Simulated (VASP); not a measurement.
The system is TlAgS2.

```
CELL_PARAMETERS angstrom
4.13844 0.00000 0.00000
0.00000 4.13844 0.00000
0.00000 0.00000 6.00234
ATOMIC_POSITIONS crystal
Ag 0.00000 0.00000 0.00000
S 0.00000 0.50000 0.24458
S 0.50000 0.00000 0.75542
Tl 0.50000 0.50000 0.50000
```

Base run:

```yaml
Program: VASP 6.6.1
Functional: r2SCAN
Potentials_or_basis: VASP PAW PBE potentials, release 64 (Ag, S, Tl_d)
Cutoff: 520 eV
k_mesh: 6 × 6 × 4
Occupations: fermi-dirac, width 0.02 eV
Spin: no spin polarisation
```

Its results: band gap on the k mesh zero (filled and empty bands touch); pressure -0.1 GPa; largest force 0.014 eV/Å.

Question: The run is repeated on the same cell with these changes: functional from r2SCAN to PBE. What comes out?

Answer: Band gap on the k mesh zero (filled and empty bands touch); pressure 1.5 GPa; largest force 0.163 eV/Å.

Caveats: spin-orbit coupling is left out, which moves the levels of the heavy elements; the PAW data sets were made with another functional, which shifts forces and pressure a little (at least some runs).

Wall times with 4 atoms in the input: PBE single point, 83 s; r2SCAN single point, 4.4 min. They ran on one MPI rank of Intel Xeon 8259CL. Launch command: `mpirun -np 1 vasp_std > vasp.out`. The times give a sense of scale, and aren't a controlled comparison. The hosts were shared with other jobs, which can slow a run.
